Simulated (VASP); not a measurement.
Input of a VASP 6.6.1 run:

INCAR

```
SYSTEM = Na
PREC     = Accurate       ! precision mode
ENCUT    = 500            ! plane-wave cutoff, eV
EDIFF    = 1E-7           ! SCF threshold, eV
ISMEAR   = 0              ! smearing method
SIGMA    = 0.1            ! smearing width, eV
LREAL    = .False.        ! projectors in reciprocal space
LASPH    = .True.         ! aspherical terms in the spheres
NELM     = 120            ! most SCF steps
ALGO     = Normal         ! electronic algorithm
ISIF     = 3              ! what is computed and relaxed
LWAVE    = .False.        ! write WAVECAR
LCHARG   = .False.        ! write CHGCAR
GGA      = PS             ! functional
IBRION   = 2              ! ionic algorithm
NSW      = 70             ! ionic steps
EDIFFG   = -0.004         ! ionic threshold
PSTRESS  = 4000.0       
GGA_COMPAT= .False.      
NELMIN   = 4
```

KPOINTS

```
Automatic mesh
0
Gamma
  22 22 22
  0 0 0
```

File POSCAR:

```
Na
1.0
    0.0000000000      1.4682699204      1.4682699204
    1.4682699204      0.0000000000      1.4682699204
    1.4682699204      1.4682699204      0.0000000000
Na
1
Direct
    0.0000000000      0.0000000000      0.0000000000
```

Potentials or basis: VASP PAW PBE potentials, release 64 (Na_pv).

Run with:

```console
$ cat potpaw_PBE.64/Na_pv/POTCAR > POTCAR
$ mpirun -np 1 vasp_std > vasp.out
```

(1) What does it give for the space group after relaxing (to 0.1 Å)?

(2) Predict the band gap on the k mesh.

(3) Estimate the relaxed cell.

(4) What does it give for the relaxed volume?

Results:

(1) Fm-3m (No. 225).

(2) zero (an odd number of electrons rules out a gap without spin polarisation).

(3) a = 2.079 Å, b = 2.079 Å, c = 2.079 Å, α = 60.00°, β = 60.00°, γ = 60.00°.

(4) 6.36 Å³/atom.

Caveat: the cell is relaxed towards a set pressure, so the run minimises the enthalpy, not the energy; atoms lie so close that the PAW spheres overlap strongly, which falsifies energies and pressures; the PAW data sets were made with another functional, which shifts forces and pressure a little.

Run time: the PBEsol cell relaxation behind this took 13 s (wall time) on one MPI rank of Intel Xeon (Emerald Rapids). The host was shared, so the time is rough.
